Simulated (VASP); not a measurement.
**Al2GaN3: single point with PBE**

Crystal: Al2GaN3.

```
Al Ga N
1.0
    -1.46345    1.46345    6.21867
     1.46345   -1.46345    6.21867
     1.46345    1.46345   -6.21867
Al Ga N
2 1 3
Direct
  0.83228 0.83228 0.00000
  0.16772 0.16772 0.00000
  0.50000 0.50000 0.00000
  0.66961 0.66961 0.00000
  0.33039 0.33039 0.00000
  0.00000 0.00000 0.00000
```

* Program: VASP 6.6.1
* Task: single point
* Functional: PBE
* Potentials or basis: VASP PAW PBE potentials, release 64 (Al, Ga_d, N)
* Cutoff: 520 eV
* k mesh: 14 × 14 × 14
* Occupations: gaussian, width 0.02 eV
* Spin: no spin polarisation

```json
{"Pressure": "0.2 GPa", "Largest force": "0.024 eV/Å", "Band gap on the k mesh": "2.45 eV (least direct gap 3.28 eV)"}
```

Forces on the atoms (eV/Å):
```
Al   0.000  0.000 -0.004
Al   0.000  0.000  0.004
Ga   0.000  0.000  0.000
N    0.000  0.000  0.024
N    0.000  0.000 -0.024
N    0.000  0.000  0.000
```

Levels at points of the mesh, in eV from the valence-band top:
| k point | band 15 | band 16 | band 17 | band 18 | band 19 | band 20 |
| --- | --- | --- | --- | --- | --- | --- |
| (0.00, 0.00, 0.00) | -0.16 | -0.15 | -0.15 | 3.18 | 4.90 | 5.50 |
| (0.50, 0.00, 0.00) | -0.97 | -0.65 | -0.11 | 5.44 | 6.97 | 7.36 |
| (0.50, 0.50, 0.00) | -3.64 | -2.80 | -2.79 | 2.45 | 5.40 | 6.17 |
| (0.50, 0.50, 0.50) | -1.17 | -0.72 | -0.72 | 2.65 | 5.93 | 6.16 |

It took 8.4 min on 1 thread of Intel(R) Xeon(R) 6975P-C (Granite Rapids), with other jobs on the host, peak memory 0.56 GiB.

A k mesh can miss the band edges.
